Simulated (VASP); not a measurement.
Wanted: the native input for a VASP 6.6.1 run.

| Item | Value |
| --- | --- |
| Task | relaxation of cell and atoms |
| Functional | PBE |
| Potentials or basis | VASP PAW PBE potentials, release 64 (Si, W_sv) |
| Cutoff | 500 eV |
| k mesh | 4 × 4 × 4 |
| Occupations | gaussian, width 0.2 eV |
| Spin | no spin polarisation |
| Dipole correction | no |
| Further INCAR settings | ALGO = Normal; EDIFF = 1e-07; IBRION = 2; EDIFFG = -0.08; NSW = 36; ISIF = 3 |

The structure of Si4W lies in POSCAR:

```
Si4W
1.0
   -2.7514051500      2.7514051500      2.7514051500
    2.7514051500     -2.7514051500      2.7514051500
    2.7514051500      2.7514051500     -2.7514051500
Si W
4 1
Direct
    0.3969421000      0.3969421000      0.3969421000
    0.0000000000      0.0000000000      0.6030579000
    0.0000000000      0.6030579000      0.0000000000
    0.6030579000      0.0000000000      0.0000000000
    0.0000000000      0.0000000000      0.0000000000
```

The cell was generated, and may not be a known phase.

The input as run:

INCAR

```
PREC = Accurate
ENCUT = 500
EDIFF = 1E-7
ISMEAR = 0
SIGMA = 0.2
LREAL = F
LASPH = T
NELM = 120
ALGO = Normal
ISIF = 3
LWAVE = F
LCHARG = F
GGA = PE
IBRION = 2
NSW = 36
EDIFFG = -0.08
GGA_COMPAT = F
NELMIN = 4
```

KPOINTS

```
Automatic mesh
0
Gamma
  4 4 4
```

Potentials or basis: VASP PAW PBE potentials, release 64 (Si, W_sv).

Command:

```bash
$ cat potpaw_PBE.64/Si/POTCAR potpaw_PBE.64/W_sv/POTCAR > POTCAR
$ mpirun -np 1 vasp_std > vasp.out
```

Results of the run:

```yaml
Relaxed_volume: 17.88 Å³/atom
Relaxed_cell: a = 4.879 Å, b = 4.879 Å, c = 4.879 Å, α = 109.47°, β = 109.47°, γ = 109.47°
Space_group_after_relaxing_to_0.1_Å: Im-3m (No. 229)
Energy_gained_by_relaxing: 3001.0 meV/atom
Ionic_steps: 13
Pressure_after_relaxing: -0.2 GPa
Largest_force_after_relaxing: 0.032 eV/Å
Band_gap_on_the_k_mesh: zero (bands 15 and 16 overlap by 3.78 eV)
```

Caveat: the k points lie up to 0.39 Å⁻¹ apart in the final cell, too coarse for converged energies and pressures of a metal; spin-orbit coupling is left out, which moves the levels of the heavy elements.

Wall time 3.8 min on 1 thread of Intel Xeon 8481C (shared host), peak memory 0.22 GiB.
